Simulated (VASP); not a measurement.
The system is Mn3Re.

```
CELL_PARAMETERS angstrom
0.00000 2.91092 2.91092
2.91092 0.00000 2.91092
2.91092 2.91092 0.00000
ATOMIC_POSITIONS crystal
Mn 0.25000 0.25000 0.25000
Mn 0.75000 0.75000 0.75000
Mn 0.50000 0.50000 0.50000
Re 0.00000 0.00000 0.00000
```

Base run:

| Quantity | Value |
| --- | --- |
| Program | VASP 6.6.1 |
| Functional | PBEsol |
| Potentials or basis | VASP PAW PBE potentials, release 64 (Mn_pv, Re) |
| Cutoff | 520 eV |
| k mesh | 12 × 12 × 12 |
| Occupations | gaussian, width 0.1 eV |
| Spin | collinear spin, ferromagnetic start |
| Starting moments | [5.0, 5.0, 5.0, 0.0] μB |

Its results: pressure -11.3 GPa.

Q: The run is repeated on the same cell with these changes: spin from collinear spin, ferromagnetic start to no spin polarisation; further incar settings from ALGO = Normal; EDIFF = 1e-06; NBANDS = 35 to ALGO = Normal; EDIFF = 1e-07; NBANDS = 31. What comes out?

A: Pressure -18.3 GPa.

Caveats: the cell stands under tension; the PAW data sets were made with another functional, which shifts forces and pressure a little.

Timing: of two timed runs behind this (PBEsol single point; inputs of 4 atoms), the shorter took 3 min of wall time and the longer 8.4 min, on one MPI rank of AMD EPYC 7R43 (Zen 3). Launch command: `mpirun -np 1 vasp_std > vasp.out`. The hosts were shared, so the times are rough.
